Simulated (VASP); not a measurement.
Set up this calculation in VASP 6.6.1, as the native input.

| Item | Value |
| --- | --- |
| Task | single point |
| Functional | r2SCAN |
| Dispersion | D3(BJ) |
| Potentials or basis | VASP PAW PBE potentials, release 64 (C, O, H) |
| Cutoff | 520 eV |
| k mesh | 1 × 1 × 1 |
| Occupations | fermi-dirac, width 0.05 eV |
| Spin | no spin polarisation |
| Dipole correction | no |
| Further INCAR settings | LREAL = Auto; ALGO = Normal; EDIFF = 1e-06; NBANDS = 64 |

The system is H6C2O.

```xyz
36
Lattice="7.5291 0.0000 0.0000 0.0000 7.5291 0.0000 0.0000 0.0000 7.5291" Properties=species:S:1:pos:R:3 pbc="T T T"
C     3.2750    2.3684    0.2720
C     2.4842    3.6069    0.3033
C     7.3475    4.0538    4.2881
C     8.3085    4.8865    3.3930
C     0.9491    6.3747    6.5816
C     0.6203    7.8183    6.2651
C     4.7095    0.7899    3.6058
C     4.1577    2.2273    3.9292
O     1.1800    3.1407    0.7739
O     7.7921    5.1236    2.0982
O     0.2585    7.8348    4.8883
O     2.7195    2.2523    3.8032
H     0.3958    3.5229    0.4051
H     3.0470    4.2932    1.0314
H     2.2306    4.0106   -0.5972
H     4.0137    2.2184    1.1409
H     2.6098    1.6340    0.5693
H     3.7174    2.3583   -0.7045
H     8.0535    5.9160    1.6914
H     8.5868    5.7457    4.0163
H     9.1538    4.1072    3.3356
H     7.4781    3.9827    5.2234
H     6.3380    4.3675    3.9968
H     7.4578    2.9428    3.9022
H    -0.7157    7.5934    4.7729
H    -0.3866    8.0442    6.8537
H     1.4514    8.4631    6.2836
H     1.5469    6.2816    7.4648
H     0.1699    5.7251    6.5409
H     1.7504    6.2682    5.7668
H     2.1845    2.2287    4.7237
H     4.6384    2.3865    4.9921
H     4.7181    3.0930    3.5258
H     5.3000    0.8681    2.8215
H     5.1591    0.1816    4.3677
H     3.7123    0.3692    3.3695
```

These files were run (other wordings do the same):

POSCAR

```
H6C2O
1.0
    7.5290720000      0.0000000000      0.0000000000
    0.0000000000      7.5290720000      0.0000000000
    0.0000000000      0.0000000000      7.5290720000
C O H
8 4 24
Direct
    0.4349805660      0.3145673199      0.0361266302
    0.3299477014      0.4790630240      0.0402838491
    0.9758838805      0.5384196087      0.5695389817
    1.1035224527      0.6490175682      0.4506531482
    0.1260580321      0.8466780501      0.8741581964
    0.0823873115      1.0384148272      0.8321211432
    0.6255086948      0.1049133280      0.4789169236
    0.5522194502      0.2958266304      0.5218704244
    0.1567258223      0.4171430423      0.1027882321
    1.0349349827      0.6805088330      0.2786797629
    0.0343335806      1.0406063324      0.6492566415
    0.3611998929      0.2991470928      0.5051352942
    0.0525695597      0.4679062705      0.0538047717
    0.4046979495      0.5702163560      0.1369889941
    0.2962649315      0.5326818498     -0.0793192043
    0.5330935871      0.2946445458      0.1515326192
    0.3466297042      0.2170254183      0.0756135683
    0.4937394675      0.3132258531     -0.0935706286
    1.0696537369      0.7857542072      0.2246491998
    1.1404858394      0.7631352177      0.5334389152
    1.2157939252      0.5455121162      0.4430293667
    0.9932299758      0.5289762138      0.6937641186
    0.8418036114      0.5800847701      0.5308489546
    0.9905337603      0.3908582625      0.5182843251
   -0.0950581958      1.0085439480      0.6339293873
   -0.0513476296      1.0684185249      0.9102981085
    0.1927727614      1.1240561918      0.8345782853
    0.2054569275      0.8343126484      0.9914634898
    0.0225658620      0.7603991568      0.8687524837
    0.2324854909      0.8325328805      0.7659376879
    0.2901419989      0.2960125763      0.6273947174
    0.6160652999      0.3169713346      0.6630432011
    0.6266509339      0.4108076002      0.4682914442
    0.7039380152      0.1152997342      0.3747473792
    0.6852238895      0.0241198384      0.5801113338
    0.4930620932      0.0490365878      0.4475319136
```

INCAR.step1

```
PREC = Accurate
ENCUT = 520
ISMEAR = -1
SIGMA = 0.05
LREAL = Auto
LASPH = T
NELM = 100
NBANDS = 64
GGA = PE
ALGO = Normal
EDIFF = 1E-4
LWAVE = T
LCHARG = F
```

INCAR.step2

```
PREC = Accurate
ENCUT = 520
EDIFF = 1E-6
ISMEAR = -1
SIGMA = 0.05
LREAL = Auto
LASPH = T
NELM = 100
ALGO = Normal
ISIF = 2
LWAVE = F
LCHARG = F
METAGGA = R2SCAN
LMIXTAU = T
IVDW = 12
VDW_S6 = 1.0
VDW_S8 = 0.78981345
VDW_A1 = 0.49484001
VDW_A2 = 5.73083694
NBANDS = 64
ISTART = 1
```

KPOINTS

```
Automatic mesh
0
Gamma
  1 1 1
```

Potentials or basis: VASP PAW PBE potentials, release 64 (C, O, H).

Command:

```sh
$ cat potpaw_PBE.64/C/POTCAR potpaw_PBE.64/O/POTCAR potpaw_PBE.64/H/POTCAR > POTCAR
$ cp INCAR.step1 INCAR
$ mpirun -np 1 vasp_gam > vasp.out
$ cp INCAR.step2 INCAR
$ mpirun -np 1 vasp_gam > vasp.out
```

Results of the run:

```json
{
  "Pressure": "1.1 GPa",
  "Largest force": "9.927 eV/Å",
  "Band gap on the k mesh": "4.41 eV",
  "Dispersion energy per atom": "-0.016 eV"
}
```

Caveat: the k points lie up to 0.83 Å⁻¹ apart; the atoms stand as in a frame of molecular dynamics; the PAW data sets were made with another functional, which shifts forces and pressure a little.

Run time: 2 min on 1 thread of Intel(R) Xeon(R) 6975P-C (Granite Rapids), on a shared host, peak memory 0.46 GiB.
